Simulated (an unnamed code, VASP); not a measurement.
# Two plane-wave programs on C25O

```
C O
1.0
     5.05093    0.00000    0.00000
    -2.52547    4.37424    0.00000
     0.00000    0.00000   24.36757
C O
25 1
Direct
  0.16667 0.33333 0.16415
  0.16667 0.83333 0.16415
  0.66667 0.33333 0.16415
  0.66667 0.83333 0.16415
  0.00000 0.00000 0.18531
  0.00000 0.50000 0.18531
  0.50000 0.00000 0.18531
  0.50000 0.50000 0.18531
  0.00000 0.00000 0.24877
  0.00000 0.50000 0.24877
  0.50000 0.00000 0.24877
  0.50000 0.50000 0.24877
  0.33333 0.16667 0.26260
  0.33333 0.66667 0.26260
  0.83333 0.16667 0.26260
  0.83333 0.66667 0.26260
  0.33333 0.16667 0.42546
  0.33333 0.66667 0.42546
  0.83333 0.16667 0.42546
  0.83333 0.66667 0.42546
  0.16667 0.33333 0.42547
  0.16667 0.83333 0.42547
  0.66667 0.33333 0.42547
  0.66667 0.83333 0.42547
  0.66667 0.83333 0.48990
  0.89633 0.83333 0.48990
```

Alike in both runs: task single point; functional PBE; k mesh 6 × 6 × 1; occupations gaussian, width 0.05 eV; no spin polarisation.

|  | VASP | unnamed code |
| --- | --- | --- |
| version | VASP 6.6.1 | unnamed code |
| potentials or method | VASP PAW PBE potentials, release 64 (C, O) | scalar-relativistic, plane waves, PAW |
| plane-wave cutoff (eV) | 520 | 420 |
| valence electrons in the cell | 106 | 106 |

```csv
,VASP,unnamed code,unnamed code less VASP
gap on the k mesh at the Fermi level (eV),none,none,-
rms of the force components (eV/Å),2.777,2.730,-0.0471
```

Atom by atom the forces differ by 0.134 eV/Å (rms over components). A gap of «none» marks a metal or a gap that the smearing closes.

How long it took:

|  | VASP | unnamed code |
| --- | --- | --- |
| wall time | not given | 109 s |
| run on | 1 core | 2 threads |
| processor | Intel Xeon 6975P-C (Granite Rapids) | Arm Neoverse N1 |
| launch command | `mpirun -np 1 vasp_std > vasp.out` | `dft run input.yaml --threads 2 --pin off --max-ram 6144MiB --backend cpu --events-out ev --progress --plain --runs-dir out` |

Each run was timed once on a host shared with other jobs, which can slow it. A run may also have computed things that aren't shown. The unnamed code was a development build.
